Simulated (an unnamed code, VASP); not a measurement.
**SnSe: VASP beside the unnamed code**

```
Sn Se
1.0
     0.00000    3.01000    3.01000
     2.87455    0.00000    3.01000
     2.87455    3.01000    0.00000
Sn Se
1 1
Direct
  0.00000 0.00000 0.00000
  0.50000 0.50000 0.50000
```

Change from the starting cell: strain -0.0450 x Voigt [1, 0, 0, 0, 0, 0], atoms carried along.

Alike in both runs: task single point; functional r2SCAN; k mesh 10 × 10 × 10; occupations gaussian, width 0.05 eV; no spin polarisation.

```csv
,VASP,unnamed code
version,VASP 6.6.1,unnamed code
potentials or method,"VASP PAW PBE potentials, release 64 (Sn_d, Se)","scalar-relativistic, plane waves, PAW"
plane-wave cutoff (eV),520,500
valence electrons in the cell,20,30
```

The unnamed code gave:

* gap on the k mesh at the Fermi level (eV): 0.50
* least direct gap on the mesh (eV): 0.60
* pressure (GPa): 3.0
* traceless stress, the component that is largest in VASP (GPa): 4.98

**Question.** Which values does VASP return?

**Answer.** gap on the k mesh at the Fermi level (eV): 0.50; least direct gap on the mesh (eV): 0.60; pressure (GPa): 3.0; traceless stress, the component that is largest in VASP (GPa): 4.99.

VASP's potentials were made for PBE, not for r2SCAN. VASP's potentials hold 20 valence electrons a cell and the unnamed code's 30, so a difference there can come from the potentials and not from the codes.

Time and hardware:

|  | VASP | unnamed code |
| --- | --- | --- |
| wall time | not given | 14 s |
| run on | 1 core | 1 thread |
| processor | Intel Xeon 8259CL | Intel Xeon Platinum 8259CL (Skylake/Cascade Lake) |
| launch command | `mpirun -np 1 vasp_std > vasp.out` | `dft run input.yaml --threads 1 --pin off --max-ram 2560MiB --backend cpu --events-out ev --progress --plain --runs-dir out` |

Each time is that of a single run on a shared host, so it is rough. A time includes anything else that the run computed. The unnamed code was a development build. These times show the scale of the cost.
